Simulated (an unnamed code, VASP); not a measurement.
Two plane-wave programs on BiTe2

INCAR

```
SYSTEM = BiTe2
PREC = Accurate
ENCUT = 600
EDIFF = 1E-6
ISMEAR = 0
SIGMA = 0.1
LREAL = .FALSE.
LASPH = .TRUE.
NELM = 80
ALGO = Normal
ISIF = 3
LWAVE = .FALSE.
LCHARG = .FALSE.
GGA = PE
IBRION = 2
NSW = 90
EDIFFG = -0.04
```

The input KPOINTS:

```
Automatic mesh
0
G
  4 4 4
  0 0 0
```

POSCAR

```
BiTe2
1.0
   -2.7174113059      2.7174113059      6.8305022892
    2.7174113059     -2.7174113059      6.8305022892
    2.7174113059      2.7174113059     -6.8305022892
Bi Te
2 4
Direct
    0.0000000000      0.0000000000      0.0000000000
    0.7500000000      0.2500000000      0.5000000000
    0.2066000000      0.2066000000      0.0000000000
    0.9566000000      0.4566000000      0.5000000000
    0.5434000000      0.0434000000      0.5000000000
    0.7934000000      0.7934000000      0.0000000000
```

Input for the unnamed code:

```yaml
crystal:
  lattice:
    - [-2.7174113059, 2.7174113059, 6.8305022892]
    - [2.7174113059, -2.7174113059, 6.8305022892]
    - [2.7174113059, 2.7174113059, -6.8305022892]
  atoms:
    - { symbol: Bi, position: [0.0, 0.0, 0.0] }
    - { symbol: Bi, position: [0.75, 0.25, 0.5] }
    - { symbol: Te, position: [0.2066, 0.2066, 0.0] }
    - { symbol: Te, position: [0.9566, 0.4566, 0.5] }
    - { symbol: Te, position: [0.5434, 0.0434, 0.5] }
    - { symbol: Te, position: [0.7934, 0.7934, 0.0] }
basis:
  ecutwfc: 420
kpoints:
  mp_grid: { grid: [4, 4, 4] }
hamiltonian:
  xc: pbe
scf:
  occupations: { method: gaussian, width: 0.1 }
  lower_state_search: "off"
output:
  forces: true
  stress: true
  eigenvalues: true
relax:
  adjacent_minimum: "off"
  f_tol: 0.04
  max_steps: 70
  cell: { stress_tol: 0.4 }
```

Alike in both runs: task relaxation of cell and atoms; functional PBE; k mesh 4 × 4 × 4; occupations gaussian, width 0.1 eV; no spin polarisation.

|  | VASP | unnamed code |
| --- | --- | --- |
| version | VASP 6.6.1 | unnamed code |
| potentials or method | VASP PAW PBE potentials, release 64 (Bi_d, Te), cutoff 600 eV | scalar-relativistic, plane waves, PAW |
| valence electrons in the cell | 54 | 94 |

```tsv
	VASP	unnamed code	unnamed code less VASP
gap on the k mesh at the Fermi level, each at its own relaxed structure (eV)	none	none	-
relaxed volume (Å³/atom)	46.40	46.39	-0.008
relaxed length of the cell vector where the two differ most in proportion (Å)	8.607	8.679	+0.0717
```

A gap of «none» marks a metal or a gap that the smearing closes. VASP's potentials hold 54 valence electrons a cell and the unnamed code's 94, so a difference there can come from the potentials and not from the codes.

The k mesh is coarse, so the values compare programs but aren't converged. Neither program's run includes spin-orbit coupling. Noted on VASP's run: the volume moved by over 15 %.

How long it took:

- unnamed code: 83 s of wall time on 1 thread of an Arm Neoverse V1, started by `dft run input.yaml --threads 1 --pin off --max-ram 2560MiB --backend cpu --events-out ev --progress --plain --runs-dir out`.

Each run was timed once on a shared host, so it is rough. The unnamed code's time covers its whole relaxation, of 8 steps. The unnamed code was a development build. These times show the scale of the cost.
